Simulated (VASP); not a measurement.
# TaS2 in VASP: single point with PBE+D3(BJ)

Aim: the single point of TaS2 with PBE+D3(BJ).

Program: VASP 6.6.1. These are calculated values, not measurements. Logs are shortened: lines on timing, memory, paths and dates and some standing lists are left out, and cuts for length are marked.

## Step 1: The cell of the first run

The cell holds a slab with vacuum, 3 atoms: a = 3.301 Å, b = 3.301 Å, c = 25.920 Å, α = 90.00°, β = 90.00°, γ = 120.00°.

## Step 2: Single point, PBE+D3(BJ)

Input file INCAR:

```
ALGO = Normal ; DIPOL = 0.5 0.5 0.349
EDIFF = 1E-6 ; ENCUT = 400
GGA = PE ; GGA_COMPAT = False
IDIPOL = 3 ; ISIF = 2
ISMEAR = 0 ; IVDW = 12
LASPH = True ; LCHARG = False
LDIPOL = True ; LREAL = False
LWAVE = False ; NBANDS = 18
NELM = 120 ; NELMDL = -8
PREC = Accurate ; SIGMA = 0.04
```

Input file KPOINTS:

```
k-points
0
Gamma
  12 12 1
```

Input file POSCAR:

```
TaS2
1.0
    3.3012505284      0.0000000000      0.0000000000
   -1.6506252642      2.8589668219      0.0000000000
    0.0000000000      0.0000000000     25.9200000000
S Ta
2 1
Direct
    0.6666666667      0.3333333333      0.2885905572
    0.6666666667      0.3333333333      0.4097396451
    0.3333333333      0.6666666667      0.3492549784
```

Potentials or basis: VASP PAW PBE potentials, release 64 (S, Ta_pv).

The run is started by

```bash
cat potpaw_PBE.64/S/POTCAR potpaw_PBE.64/Ta_pv/POTCAR > POTCAR
mpirun -np 1 vasp_std > vasp.out
```

OUTCAR:

```text
EDIFF = 1E-6
   ENCUT = 400
   GGA = PE
   ISIF = 2
   ISMEAR = 0
   IVDW = 12
   LASPH = True
   LREAL = False
   NELM = 120
   NELMDL = -8
   PREC = Accurate
 IVDW          = 12

 ion  position               nearest neighbor table
   1  0.667  0.333  0.289-   3 2.47   3 2.47   3 2.47
   2  0.667  0.333  0.410-   3 2.47   3 2.47   3 2.47
   3  0.333  0.667  0.349-   2 2.47   2 2.47   2 2.47   1 2.47   1 2.47   1 2.47

  LATTYP: Found a hexagonal cell.
 ALAT       =     3.3012505284
 C/A-ratio  =     7.8515701178

  Lattice vectors:

 A1 = (   3.3012505284,   0.0000000000,   0.0000000000)
 A2 = (  -1.6506252642,   2.8589668219,   0.0000000000)
 A3 = (   0.0000000000,   0.0000000000,  25.9200000000)

Analysis of symmetry for initial positions (statically):
=====================================================================
 Subroutine PRICEL returns:
 Original cell was already a primitive cell.

 Routine SETGRP: Setting up the symmetry group for a
 hexagonal supercell.

 Subroutine GETGRP returns: Found  6 space group operations
 (whereof  6 operations were pure point group operations)
 out of a pool of 24 trial point group operations.

The static configuration has the point symmetry C_3v.

Analysis of symmetry for dynamics (positions and initial velocities):
=====================================================================
 Subroutine PRICEL returns:
 Original cell was already a primitive cell.

 Routine SETGRP: Setting up the symmetry group for a
 hexagonal supercell.

 Subroutine GETGRP returns: Found  6 space group operations
 (whereof  6 operations were pure point group operations)
 out of a pool of 24 trial point group operations.

The dynamic configuration has the point symmetry C_3v.

 Subroutine INISYM returns: Found  6 space group operations
 (whereof  6 operations are pure point group operations),
 and found     1 'primitive' translations

----------------------------------------------------------------------------------------

                                     Primitive cell

  volume of cell :     244.6373

  direct lattice vectors                    reciprocal lattice vectors
     3.301250528  0.000000000  0.000000000     0.302915514  0.174888353  0.000000000
    -1.650625264  2.858966822  0.000000000     0.000000000  0.349776707  0.000000000
     0.000000000  0.000000000 25.920000000     0.000000000  0.000000000  0.038580247

  length of vectors
     3.301250528  3.301250528 25.920000000     0.349776707  0.349776707  0.038580247

  position of ions in fractional coordinates (direct lattice)
     0.666666667  0.333333333  0.288590557
     0.666666667  0.333333333  0.409739645
     0.333333333  0.666666667  0.349254978

  ion indices of the primitive-cell ions
   primitive index   ion index
                 1           1
                 2           2
                 3           3

----------------------------------------------------------------------------------------

 KPOINTS: k-points

Automatic generation of k-mesh.
 Grid dimensions read from file:
 generate k-points for:   12   12    1

 Generating k-lattice:

  Cartesian coordinates                     Fractional coordinates (reciprocal lattice)
     0.025242959  0.014574029  0.000000000     0.083333333  0.000000000  0.000000000
     0.000000000  0.029148059  0.000000000     0.000000000  0.083333333  0.000000000
     0.000000000  0.000000000  0.038580247     0.000000000  0.000000000  1.000000000

  Length of vectors
     0.029148059  0.029148059  0.038580247

  Shift w.r.t. Gamma in fractional coordinates (k-lattice)
     0.000000000  0.000000000  0.000000000

 Subroutine IBZKPT returns following result:
 ===========================================

 Found     19 irreducible k-points:

 Following reciprocal coordinates:
            Coordinates               Weight
  0.000000  0.000000  0.000000      1.000000
  0.083333  0.000000  0.000000      6.000000
  0.166667  0.000000  0.000000      6.000000
  0.250000  0.000000  0.000000      6.000000
  0.333333  0.000000  0.000000      6.000000
  0.416667  0.000000  0.000000      6.000000
[... 11 lines left out ...]
  0.333333  0.250000  0.000000     12.000000
  0.333333  0.333333  0.000000      2.000000
   k-points           NKPTS =     19   k-points in BZ     NKDIM =     19   number of bands    NBANDS=     18
   number of dos      NEDOS =    301   number of ions     NIONS =      3
   total plane-waves  NPLWV = 103680
   dimension x,y,z NGX =    24 NGY =   24 NGZ =  180
   dimension x,y,z NGXF=    48 NGYF=   48 NGZF=  360
   ions per type =               2   1
   NGX,Y,Z   is equivalent  to a cutoff of  12.09, 12.09, 11.54 a.u.
   NGXF,Y,Z  is equivalent  to a cutoff of  24.17, 24.17, 23.09 a.u.
 SYSTEM =  unknown system
   PREC   = accura    normal or accurate (medium, high low for compatibility)
   ISTART =      0    job   : 0-new  1-cont  2-samecut
   ICHARG =      2    charge: 1-file 2-atom 10-const
   ISPIN  =      1    spin polarized calculation?
   LNONCOLLINEAR =      F non collinear calculations
   LSORBIT =      F    spin-orbit coupling
   LASPH  =      T    aspherical Exc in radial PAW
   ENCUT  =  400.0 eV  29.40 Ry    5.42 a.u.   5.38  5.38 42.27*2*pi/ulx,y,z
   NELM   =    120;   NELMIN=  2; NELMDL= -8     # of ELM steps
   EDIFF  = 0.1E-05   stopping-criterion for ELM
   LREAL  =      F    real-space projection
   EDIFFG = 0.1E-04   stopping-criterion for IOM
   NSW    =      0    number of steps for IOM
   IBRION =     -1    ionic relax: 0-MD 1-quasi-New 2-CG
   NFREE  =      0    steps in history (QN), initial steepest desc. (CG)
   ISIF   =      2    stress and relaxation
   ISYM   =      2    0-nonsym 1-usesym 2-fastsym
   POTIM  = 0.5000    time-step for ionic-motion
   TEBEG  =    0.0;   TEEND  =   0.0 temperature during run
   PSTRESS=    0.0 pullay stress
   NELECT =      23.0000    total number of electrons
   NUPDOWN=      -1.0000    fix difference up-down
   EMIN   =  10.00;   EMAX   =-10.00  energy-range for DOS
   EFERMI =   0.00;   METHOD = LEGACY
   ISMEAR =     0;   SIGMA  =   0.04  broadening in eV -4-tet -1-fermi 0-gaus
   EFERMI_NEDOS =   21; number of points for ismear=-14 and -15
   IALGO  =     38    algorithm
   IMIX   =      4    mixing-type and parameters
     AMIX     =   0.40;   BMIX     =  1.00
     AMIX_MAG =   1.60;   BMIX_MAG =  1.00
  volume/ion in A,a.u.               =      81.55       550.30
  Fermi-wavevector in a.u.,A,eV,Ry     =   0.744406  1.406724  7.539538  0.554140
  Thomas-Fermi vector in A             =   1.839750
   LORBIT       =      0    0 simple, 1 ext, 2 COOP (PROOUT), +10 PAW based schemes
   GGA     = PE    functional components
   LHFCALC =     F    Hartree Fock is set to
   AEXX    =    0.0000 exact exchange contribution
   IVDW    =    12    specifies the selected vdW correction
   LEPSILON=     F    determine dielectric tensor
   LRPA    =     F    only Hartree local field effects (RPA)
 non-spin polarized calculation
 Gauss-broadening in eV      SIGMA  =   0.04
  energy-cutoff  :      400.00
  volume of cell :      244.64
 maximum number of plane-waves:      4503
 NGX is ok and might be reduce to    24
   NGX = 11   NGY = 11   NGZ = 85

 number of electron      22.9999994 magnetization

 dipolmoment           0.000000      0.000000     -0.000563 electrons x Angstroem

 Free energy of the ion-electron system (eV)
  ---------------------------------------------------
  ext. energy  EPLUGINS =         0.00000000
  ---------------------------------------------------
  free energy    TOTEN  =       -23.20322573 eV

  energy without entropy =      -23.20196297  energy(sigma->0) =      -23.20259435

 E-fermi :  -3.3846     XC(G=0):  -2.8734

 val. band max:       -3.3851042982   @ k =   0.2500   0.0000   0.0000
 cond. band min:      -3.3211914891   @ k =   0.3333   0.1667   0.0000
 fundamental gap:      0.0639128091
 Fermi energy:        -3.3846085819

 k-point     1 :       0.0000    0.0000    0.0000
  band No.  band energies     occupation
      1     -37.8657      2.00000
      2     -37.7388      2.00000
      3     -37.7388      2.00000
      4     -17.4604      2.00000
      5     -15.8985      2.00000
      6      -9.0380      2.00000
[... 10 lines left out ...]
     17       1.3991      0.00000
     18       2.2068      0.00000

 k-point     2 :       0.0833    0.0000    0.0000
  band No.  band energies     occupation
      1     -37.8615      2.00000
      2     -37.7614      2.00000
      3     -37.7440      2.00000
      4     -17.3589      2.00000
      5     -15.8673      2.00000
      6      -8.9143      2.00000
[... 10 lines left out ...]
     17       1.8316      0.00000
     18       2.3383      0.00000

 k-point     3 :       0.1667    0.0000    0.0000
  band No.  band energies     occupation
      1     -37.8498      2.00000
      2     -37.8227      2.00000
      3     -37.7580      2.00000
      4     -17.0720      2.00000
      5     -15.7792      2.00000
      6      -8.5782      2.00000
[... 10 lines left out ...]
     17       2.5253      0.00000
     18       2.7122      0.00000

 k-point     4 :       0.2500    0.0000    0.0000
  band No.  band energies     occupation
      1     -37.9052      2.00000
      2     -37.8339      2.00000
      3     -37.7772      2.00000
      4     -16.6518      2.00000
      5     -15.6509      2.00000
      6      -8.2235      2.00000
[... 10 lines left out ...]
     17       3.0895      0.00000
     18       3.2899      0.00000

 k-point     5 :       0.3333    0.0000    0.0000
  band No.  band energies     occupation
      1     -37.9864      2.00000
      2     -37.8180      2.00000
      3     -37.7963      2.00000
      4     -16.1874      2.00000
      5     -15.5119      2.00000
      6      -8.5179      2.00000
[... 10 lines left out ...]
     17       3.3815      0.00000
     18       3.9700      0.00000

 k-point     6 :       0.4167    0.0000    0.0000
  band No.  band energies     occupation
      1     -38.0450      2.00000
      2     -37.8102      2.00000
      3     -37.8062      2.00000
      4     -15.8077      2.00000
      5     -15.4018      2.00000
      6      -8.9834      2.00000
[... 10 lines left out ...]
     17       2.6335      0.00000
     18       4.3677      0.00000

 k-point     7 :       0.5000    0.0000    0.0000
  band No.  band energies     occupation
      1     -38.0663      2.00000
      2     -37.8153      2.00000
      3     -37.8019      2.00000
      4     -15.6574      2.00000
      5     -15.3595      2.00000
      6      -9.1666      2.00000
[... 10 lines left out ...]
     17       2.0673      0.00000
     18       4.5884      0.00000

 k-point     8 :       0.0833    0.0833    0.0000
  band No.  band energies     occupation
      1     -37.8535      2.00000
      2     -37.8022      2.00000
      3     -37.7547      2.00000
      4     -17.1647      2.00000
      5     -15.8075      2.00000
      6      -8.6815      2.00000
[... 10 lines left out ...]
     17       2.3726      0.00000
     18       2.5910      0.00000
[... 124 lines left out ...]
     17       3.9652      0.00000
     18       4.3622      0.00000

 k-point    15 :       0.3333    0.1667    0.0000
  band No.  band energies     occupation
      1     -38.0256      2.00000
      2     -37.8577      2.00000
      3     -37.8020      2.00000
      4     -15.6722      2.00000
      5     -15.3452      2.00000
      6      -8.6678      2.00000
[... 10 lines left out ...]
     17       3.2224      0.00000
     18       4.8709      0.00000

 k-point    16 :       0.4167    0.1667    0.0000
  band No.  band energies     occupation
      1     -38.0398      2.00000
      2     -37.8666      2.00000
      3     -37.7982      2.00000
      4     -15.5407      2.00000
      5     -15.3046      2.00000
      6      -8.7818      2.00000
[... 10 lines left out ...]
     17       2.7166      0.00000
     18       5.3105      0.00000

 k-point    17 :       0.2500    0.2500    0.0000
  band No.  band energies     occupation
      1     -38.0063      2.00000
      2     -37.8775      2.00000
      3     -37.8020      2.00000
      4     -15.6770      2.00000
      5     -15.3404      2.00000
      6      -8.4292      2.00000
[... 10 lines left out ...]
     17       3.7942      0.00000
     18       4.7486      0.00000

 k-point    18 :       0.3333    0.2500    0.0000
  band No.  band energies     occupation
      1     -38.0104      2.00000
      2     -37.9102      2.00000
      3     -37.7961      2.00000
      4     -15.4732      2.00000
      5     -15.2713      2.00000
      6      -8.3882      2.00000
[... 10 lines left out ...]
     17       3.3748      0.00000
     18       4.5890      0.00000

 k-point    19 :       0.3333    0.3333    0.0000
  band No.  band energies     occupation
      1     -37.9859      2.00000
      2     -37.9484      2.00000
      3     -37.7940      2.00000
      4     -15.3992      2.00000
      5     -15.2421      2.00000
      6      -8.3901      2.00000
[... 10 lines left out ...]
     17       3.6927      0.00000
     18       3.9581      0.00000

------------------------ aborting loop because EDIFF is reached ----------------------------------------

 vacuum level on the upper side and lower side of the slab       (xc-potential included)        -0.012        -0.001

 Edisp (eV)   -0.87091

 E8    (eV) :    -0.3972

  FORCE on cell =-STRESS in cart. coord.  units (eV):
  Direction    XX          YY          ZZ          XY          YZ          ZX
  --------------------------------------------------------------------------------------
  -------------------------------------------------------------------------------------
  Total       0.28240     0.28240     0.04655     0.00000    -0.00000    -0.00000
  in kB       1.84946     1.84946     0.30488     0.00000    -0.00000    -0.00000
  external pressure =        1.33 kB  Pullay stress =        0.00 kB

 VOLUME and BASIS-vectors are now :
 -----------------------------------------------------------------------------
  energy-cutoff  :      400.00
  volume of cell :      244.64
      direct lattice vectors                 reciprocal lattice vectors
     3.301250528  0.000000000  0.000000000     0.302915514  0.174888353  0.000000000
    -1.650625264  2.858966822  0.000000000     0.000000000  0.349776707  0.000000000
     0.000000000  0.000000000 25.920000000     0.000000000  0.000000000  0.038580247

 POSITION                                       TOTAL-FORCE (eV/Angst)
 -----------------------------------------------------------------------------------
      1.65063      0.95299      7.48027        -0.000000      0.000000      0.004360
      1.65063      0.95299     10.62045        -0.000000     -0.000000      0.051270
     -0.00000      1.90598      9.05269         0.000000     -0.000000     -0.055630
 -----------------------------------------------------------------------------------
    total drift:                               -0.000000      0.000000     -0.000083

  FREE ENERGIE OF THE ION-ELECTRON SYSTEM (eV)
  ---------------------------------------------------
  free  energy   TOTEN  =       -24.0741327536 eV

  energy  without entropy=      -24.0728699908  energy(sigma->0) =      -24.07350137

 vacuum level on the upper side and lower side of the slab         2.491         2.501
```

Wall time 100 s (1 thread of Intel Xeon 8481C, shared host); peak memory 0.33 GiB.

Results:

```
Free energy                : -24.0741 eV
Largest force              : 0.056 eV/Å
Band gap on the k mesh     : zero (an odd number of electrons rules out a gap without spin polarisation)
Dispersion energy per atom : -0.290 eV
```

Forces in eV/Å, atoms in the order of the input:
```
S    0.000  0.000  0.004
S    0.000  0.000  0.051
Ta   0.000  0.000 -0.056
```

Caveat: spin-orbit coupling is left out, which moves the levels of the heavy elements; an odd number of electrons without spin polarisation forces a metal; a magnetic or distorted state may lie lower.

The gap in the log of VASP goes by the Fermi energy; the results here count the filled bands.